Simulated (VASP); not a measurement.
Wanted: the native input for a VASP 6.6.1 run.

```
Task                               : single point
Functional                         : HSE06
Potentials or basis                : VASP PAW PBE potentials, release 64 (Mo_sv, Te)
Cutoff                             : 520 eV
k mesh                             : 6 × 6 × 1
Occupations                        : gaussian, width 0.01 eV
Spin                               : no spin polarisation
Dipole correction                  : yes
Grid for exact exchange (PRECFOCK) : Normal
Further INCAR settings             : ALGO = Normal; EDIFF = 1e-06; NBANDS = 20
Share of exact exchange            : 0.25
Screening parameter                : 0.2079 1/Å
```

System: Te2Mo, a slab with vacuum.

```
CELL_PARAMETERS angstrom
3.56136 0.00000 0.00000
-1.78068 3.08423 0.00000
0.00000 0.00000 31.53418
ATOMIC_POSITIONS crystal
Mo 0.33333 0.66667 0.28540
Te 0.66667 0.33333 0.34214
Te 0.66667 0.33333 0.22867
```

One way to write it, as run:

POSCAR

```
Te2Mo
1.0
    3.5613614769      0.0000000000      0.0000000000
   -1.7806807384      3.0842295110      0.0000000000
    0.0000000000      0.0000000000     31.5341825584
Mo Te
1 2
Direct
    0.3333333333      0.6666666667      0.2854045759
    0.6666666667      0.3333333333      0.3421377290
    0.6666666667      0.3333333333      0.2286714228
```

INCAR.step1

```
PREC = Accurate ; ENCUT = 520
EDIFF = 1E-5 ; ISMEAR = 0
SIGMA = 0.01 ; LREAL = F
LASPH = T ; NELM = 100
ALGO = Normal ; ISIF = 2
LWAVE = T ; LCHARG = F
LDIPOL = T ; IDIPOL = 3
DIPOL = 0.5 0.5 0.285 ; GGA = PE
NBANDS = 20
```

INCAR.step2

```
PREC = Accurate ; ENCUT = 520
EDIFF = 1E-6 ; ISMEAR = 0
SIGMA = 0.01 ; LREAL = F
LASPH = T ; NELM = 100
ALGO = Normal ; ISIF = 2
LWAVE = F ; LCHARG = F
LDIPOL = T ; IDIPOL = 3
DIPOL = 0.5 0.5 0.285 ; GGA = PE
LHFCALC = T ; HFSCREEN = 0.2079
PRECFOCK = Normal ; ISTART = 1
NBANDS = 20
```

KPOINTS

```
regular mesh
0
Gamma
  6 6 1
```

Potentials or basis: VASP PAW PBE potentials, release 64 (Mo_sv, Te).

Launch:

```sh
$ cat potpaw_PBE.64/Mo_sv/POTCAR potpaw_PBE.64/Te/POTCAR > POTCAR
$ cp INCAR.step1 INCAR
$ mpirun -np 1 vasp_std > vasp.out
$ cp INCAR.step2 INCAR
$ mpirun -np 1 vasp_std > vasp.out
```

Results of the run:

- Largest force: 0.304 eV/Å
- Band gap on the k mesh: 1.45 eV

Caveat: the PAW data sets were made with another functional, which shifts forces and pressure a little; spin-orbit coupling is left out, which moves the levels of the heavy elements.

Run time: 15 min on 1 thread of Intel(R) Xeon(R) 6975P-C (Granite Rapids), with other jobs on the host, peak memory 0.64 GiB.
